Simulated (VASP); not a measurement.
# H4NF (P6_3mc) in VASP: electric field gradients with r2SCAN

Aim: the electric field gradients of H4NF with r2SCAN.

Everything below comes from runs of VASP 6.6.1. Logs are shortened: lines on timing, memory, paths and dates and some standing lists are left out, and cuts for length are marked.

## (1) The cell of the first run

Symmetry: P6_3mc, No. 186, hexagonal system. The conventional cell has a = 4.436 Å, b = 4.436 Å, c = 7.158 Å, α = 90.00°, β = 90.00°, γ = 120.00°. H (site symmetry 3m) has 1 N at 1.05 Å within 1.4 Å. Within 1.4 Å of H (site symmetry m) lie 1 N at 1.05 Å. N (site symmetry 3m) has 4 H at 1.05 Å within 1.4 Å. F (site symmetry 3m) has 4 H at 1.64 to 1.66 Å within 2.2 Å.

## (2) Electric field gradients, r2SCAN

Contents of POSCAR:

```
H4NF
1.0
    4.4360000000      0.0000000000      0.0000000000
   -2.2180000000      3.8416886912      0.0000000000
    0.0000000000      0.0000000000      7.1580000000
H N F
8 2 2
Direct
    0.3333333333      0.6666666667      0.2273009923
    0.6666666667      0.3333333333      0.7273009923
    0.4623077734      0.5376922266      0.4230887851
    0.9246155468      0.4623077734      0.9230887851
    0.4623077734      0.9246155468      0.4230887851
    0.5376922266      0.4623077734      0.9230887851
    0.0753844532      0.5376922266      0.4230887851
    0.5376922266      0.0753844532      0.9230887851
    0.3333333333      0.6666666667      0.3743215702
    0.6666666667      0.3333333333      0.8743215702
    0.3333333333      0.6666666667     -0.0023889177
    0.6666666667      0.3333333333      0.4976110823
```

Contents of INCAR.step1:

```
SYSTEM = H4NF
ALGO = Normal ; EDIFF = 1E-4
ENCUT = 520 ; GGA = PE
ISMEAR = -1 ; LASPH = .TRUE.
LCHARG = .FALSE. ; LREAL = .FALSE.
LWAVE = .TRUE. ; NBANDS = 28
NELM = 60 ; PREC = Accurate
SIGMA = 0.02
```

Contents of INCAR.step2:

```
SYSTEM = H4NF
ALGO = Normal ; EDIFF = 1E-8
ENCUT = 520 ; ISIF = 2
ISMEAR = -1 ; ISTART = 1
LASPH = .TRUE. ; LCHARG = .FALSE.
LEFG = .TRUE. ; LMIXTAU = .TRUE.
LREAL = .FALSE. ; LWAVE = .FALSE.
METAGGA = R2SCAN ; NBANDS = 28
NELM = 60 ; PREC = Accurate
SIGMA = 0.02
```

Contents of KPOINTS:

```
k-points
0
G
  5 5 3
  0 0 0
```

Potentials or basis: VASP PAW PBE potentials, release 64 (H, N, F).

Command:

```console
cat potpaw_PBE.64/H/POTCAR potpaw_PBE.64/N/POTCAR potpaw_PBE.64/F/POTCAR > POTCAR
cp INCAR.step1 INCAR
mpirun -np 1 vasp_std > vasp.out
cp INCAR.step2 INCAR
mpirun -np 1 vasp_std > vasp.out
```

OUTCAR:

```text
SYSTEM = H4NF
   EDIFF = 1E-8
   ENCUT = 520
   ISIF = 2
   ISMEAR = -1
   ISTART = 1
   LASPH = .TRUE.
   LREAL = .FALSE.
   METAGGA = R2SCAN
   NELM = 60
   PREC = Accurate

 ion  position               nearest neighbor table
   1  0.333  0.667  0.227-   9 1.05
   2  0.667  0.333  0.727-  10 1.05
   3  0.462  0.538  0.423-   9 1.05
   4  0.925  0.462  0.923-  10 1.05
   5  0.462  0.925  0.423-   9 1.05
   6  0.538  0.462  0.923-  10 1.05
   7  0.075  0.538  0.423-   9 1.05
   8  0.538  0.075  0.923-  10 1.05
   9  0.333  0.667  0.374-   7 1.05   5 1.05   3 1.05   1 1.05
  10  0.667  0.333  0.874-   4 1.05   8 1.05   6 1.05   2 1.05
  11  0.333  0.667  0.998-
  12  0.667  0.333  0.498-

  LATTYP: Found a hexagonal cell.
 ALAT       =     4.4360000000
 C/A-ratio  =     1.6136158702

  Lattice vectors:

 A1 = (   4.4360000000,   0.0000000000,   0.0000000000)
 A2 = (  -2.2180000000,   3.8416886912,   0.0000000000)
 A3 = (   0.0000000000,   0.0000000000,   7.1580000000)

Analysis of symmetry for initial positions (statically):
=====================================================================
 Subroutine PRICEL returns:
 Original cell was already a primitive cell.

 Routine SETGRP: Setting up the symmetry group for a
 hexagonal supercell.

 Subroutine GETGRP returns: Found 12 space group operations
 (whereof  6 operations were pure point group operations)
 out of a pool of 24 trial point group operations.

The static configuration has the point symmetry C_3v.
 The point group associated with its full space group is C_6v.

Analysis of symmetry for dynamics (positions and initial velocities):
=====================================================================
 Subroutine PRICEL returns:
 Original cell was already a primitive cell.

 Routine SETGRP: Setting up the symmetry group for a
 hexagonal supercell.

 Subroutine GETGRP returns: Found 12 space group operations
 (whereof  6 operations were pure point group operations)
 out of a pool of 24 trial point group operations.

The dynamic configuration has the point symmetry C_3v.
 The point group associated with its full space group is C_6v.

 Subroutine INISYM returns: Found 12 space group operations
 (whereof  6 operations are pure point group operations),
 and found     1 'primitive' translations

----------------------------------------------------------------------------------------

                                     Primitive cell

  volume of cell :     121.9847

  direct lattice vectors                    reciprocal lattice vectors
     4.436000000  0.000000000  0.000000000     0.225428314  0.130151098  0.000000000
    -2.218000000  3.841688691  0.000000000     0.000000000  0.260302195  0.000000000
     0.000000000  0.000000000  7.158000000     0.000000000  0.000000000  0.139703828

  length of vectors
     4.436000000  4.436000000  7.158000000     0.260302195  0.260302195  0.139703828

  position of ions in fractional coordinates (direct lattice)
     0.333333333  0.666666667  0.227300992
     0.666666667  0.333333333  0.727300992
     0.462307773  0.537692227  0.423088785
     0.924615547  0.462307773  0.923088785
     0.462307773  0.924615547  0.423088785
     0.537692227  0.462307773  0.923088785
     0.075384453  0.537692227  0.423088785
     0.537692227  0.075384453  0.923088785
     0.333333333  0.666666667  0.374321570
     0.666666667  0.333333333  0.874321570
     0.333333333  0.666666667  0.997611082
     0.666666667  0.333333333  0.497611082

  ion indices of the primitive-cell ions
   primitive index   ion index
                 1           1
                 2           2
                 3           3
                 4           4
[... 83 lines left out ...]
   IMIX   =      4    mixing-type and parameters
     AMIX     =   0.40;   BMIX     =  1.00
     AMIX_MAG =   1.60;   BMIX_MAG =  1.00
  volume/ion in A,a.u.               =      10.17        68.60
  Fermi-wavevector in a.u.,A,eV,Ry     =   1.047988  1.980410 14.942994  1.098279
  Thomas-Fermi vector in A             =   2.182891
   LORBIT       =      0    0 simple, 1 ext, 2 COOP (PROOUT), +10 PAW based schemes
   METAGGA = R2SCAN    functional components
   LHFCALC =     F    Hartree Fock is set to
   AEXX    =    0.0000 exact exchange contribution
   IVDW    =     0    specifies the selected vdW correction
   LEPSILON=     F    determine dielectric tensor
   LRPA    =     F    only Hartree local field effects (RPA)
 non-spin polarized calculation
  energy-cutoff  :      520.00
  volume of cell :      121.98
 maximum number of plane-waves:      3298
 NGX is ok and might be reduce to    36
   NGX = 17   NGY = 17   NGZ = 27

 number of electron      32.0000014 magnetization

 Free energy of the ion-electron system (eV)
  ---------------------------------------------------
  ext. energy  EPLUGINS =         0.00000000
  ---------------------------------------------------
  free energy    TOTEN  =       -63.40386731 eV

  energy without entropy =      -63.40386731  energy(sigma->0) =      -63.40386731

 E-fermi :  -4.2002     XC(G=0):  -6.8594

 val. band max:       -4.6984672433   @ k =   0.4000   0.2000   0.0000
 cond. band min:       1.8843502711   @ k =   0.0000   0.0000   0.0000
 fundamental gap:      6.5828175144
 Fermi energy:        -4.2002491712

 k-point     1 :       0.0000    0.0000    0.0000
  band No.  band energies     occupation
      1     -25.1679      2.00000
      2     -25.0812      2.00000
      3     -20.6582      2.00000
      4     -20.4987      2.00000
      5      -9.7409      2.00000
      6      -9.7409      2.00000
[... 299 lines left out ...]
     27      10.3020      0.00000
     28      10.4408      0.00000

------------------------ aborting loop because EDIFF is reached ----------------------------------------

  FORCE on cell =-STRESS in cart. coord.  units (eV):
  Direction    XX          YY          ZZ          XY          YZ          ZX
  --------------------------------------------------------------------------------------
  -------------------------------------------------------------------------------------
  Total       -1.1253843     -1.1253843     -1.0972513      0.0000000      0.0000000      0.0000000
  in kB      -14.7810751    -14.7810751    -14.4115702      0.0000000      0.0000000      0.0000000
  external PRESSURE =     -14.6579068 kB  Pullay stress =       0.0000000 kB

 VOLUME and BASIS-vectors are now :
 -----------------------------------------------------------------------------
  energy-cutoff  :      520.00
  volume of cell :      121.98
      direct lattice vectors                 reciprocal lattice vectors
     4.436000000  0.000000000  0.000000000     0.225428314  0.130151098  0.000000000
    -2.218000000  3.841688691  0.000000000     0.000000000  0.260302195  0.000000000
     0.000000000  0.000000000  7.158000000     0.000000000  0.000000000  0.139703828

 POSITION                                       TOTAL-FORCE (eV/Angst)
 -----------------------------------------------------------------------------------
     -0.00000      2.56113      1.62702         0.000000      0.000000      0.316452
      2.21800      1.28056      5.20602         0.000000      0.000000      0.316452
      0.85820      2.06565      3.02847        -0.241039      0.139164     -0.101455
      3.07620      1.77604      6.60747        -0.241039     -0.139164     -0.101455
      0.00000      3.55209      3.02847         0.000000     -0.278328     -0.101455
      1.35980      1.77604      6.60747         0.241039     -0.139164     -0.101455
     -0.85820      2.06565      3.02847         0.241039      0.139164     -0.101455
      2.21800      0.28960      6.60747         0.000000      0.278328     -0.101455
     -0.00000      2.56113      2.67939         0.000000      0.000000      0.002912
      2.21800      1.28056      6.25839         0.000000      0.000000      0.002912
     -0.00000      2.56113      7.14090         0.000000      0.000000     -0.015001
      2.21800      1.28056      3.56190         0.000000      0.000000     -0.015001
 -----------------------------------------------------------------------------------
    total drift:                                0.000000      0.000000     -0.004395

  FREE ENERGIE OF THE ION-ELECTRON SYSTEM (eV)
  ---------------------------------------------------
  free  energy   TOTEN  =       -63.4038673136 eV

  energy  without entropy=      -63.4038673136  energy(sigma->0) =      -63.40386731

 Electric field gradients (V/A^2)
---------------------------------------------------------------------
 ion       V_xx      V_yy      V_zz      V_xy      V_xz      V_yz
---------------------------------------------------------------------
   1     -11.053   -11.054    22.106    -0.001     0.000    -0.000
   2     -11.053   -11.054    22.106    -0.001    -0.000     0.000
   3      11.284    -3.761    -7.523   -13.030     9.245    -5.337
   4      11.284    -3.761    -7.523    13.029     9.245     5.337
   5     -11.283    18.807    -7.523     0.000    -0.000    10.675
   6      11.284    -3.761    -7.523   -13.030    -9.245     5.337
   7      11.284    -3.761    -7.523    13.029    -9.245    -5.337
   8     -11.283    18.807    -7.523     0.000     0.000   -10.675
   9       0.273     0.275    -0.548     0.001     0.000    -0.000
  10       0.273     0.275    -0.548     0.001    -0.000     0.000
  11      -0.007     0.001     0.006     0.006    -0.000     0.000
  12      -0.007     0.001     0.006     0.006     0.000    -0.000
---------------------------------------------------------------------

 Electric field gradients after diagonalization (V/A^2)
 (convention: |V_zz| > |V_xx| > |V_yy|)
----------------------------------------------------------------------
 ion       V_xx      V_yy      V_zz     asymmetry (V_yy - V_xx)/ V_zz
----------------------------------------------------------------------
   1     -11.055   -11.052    22.106       0.000
   2     -11.055   -11.052    22.106       0.000
   3     -11.307   -11.284    22.591       0.001
   4     -11.307   -11.283    22.591       0.001
   5     -11.307   -11.283    22.591       0.001
   6     -11.307   -11.284    22.591       0.001
   7     -11.307   -11.283    22.591       0.001
   8     -11.307   -11.283    22.591       0.001
   9       0.276     0.273    -0.548       0.006
  10       0.276     0.273    -0.548       0.006
  11       0.006     0.004    -0.010       0.168
  12       0.006     0.004    -0.010       0.168
----------------------------------------------------------------------

           NMR quadrupolar parameters

 Cq : quadrupolar parameter    Cq=e*Q*V_zz/h
 eta: asymmetry parameters     (V_yy - V_xx)/ V_zz
 Q  : nuclear electric quadrupole moment in mb (millibarn)
----------------------------------------------------------------------
 ion       Cq(MHz)       eta       Q (mb)
----------------------------------------------------------------------
   1       0.053       0.000       1.000
   2       0.053       0.000       1.000
   3       0.055       0.001       1.000
   4       0.055       0.001       1.000
   5       0.055       0.001       1.000
   6       0.055       0.001       1.000
   7       0.055       0.001       1.000
   8       0.055       0.001       1.000
   9      -0.001       0.006       1.000
  10      -0.001       0.006       1.000
  11      -0.000       0.168       1.000
  12      -0.000       0.168       1.000
----------------------------------------------------------------------
```

Run time: 3.5 min. Hardware: 1 thread of Intel Xeon Platinum 8259CL at 2.50GHz (Skylake/Cascade Lake), shared host; peak memory 0.28 GiB.

Results:

```
Free energy                             : -63.4039 eV
Pressure                                : -1.5 GPa
Largest force                           : 0.316 eV/Å
Band gap on the k mesh                  : 6.58 eV (least direct gap 6.83 eV)
Largest electric field gradient by atom : H +22.1, +22.6 (each value once); N -0.5; F -0.0 V/Å²
```

Forces on the atoms (eV/Å):
```
H    0.000  0.000  0.316
H    0.000  0.000  0.316
H   -0.241  0.139 -0.101
H   -0.241 -0.139 -0.101
H    0.000 -0.278 -0.101
H    0.241 -0.139 -0.101
H    0.241  0.139 -0.101
H    0.000  0.278 -0.101
N    0.000  0.000  0.003
N    0.000  0.000  0.003
F    0.000  0.000 -0.015
F    0.000  0.000 -0.015
```

Electric field gradients, principal values (V/Å²):
```csv
atom,least,middle,greatest (by size)
1 H,-11.052,-11.055,22.106
2 H,-11.052,-11.055,22.106
3 H,-11.284,-11.307,22.591
4 H,-11.283,-11.307,22.591
5 H,-11.283,-11.307,22.591
6 H,-11.284,-11.307,22.591
7 H,-11.283,-11.307,22.591
8 H,-11.283,-11.307,22.591
9 N,0.273,0.276,-0.548
10 N,0.273,0.276,-0.548
11 F,0.004,0.006,-0.010
12 F,0.004,0.006,-0.010
```

Caveat: without QUAD_EFG the Cq values of the log hold for a quadrupole moment of 1 mb, not for the nuclei; the PAW data sets were made with another functional, which shifts forces and pressure a little. A k mesh can miss the band edges.
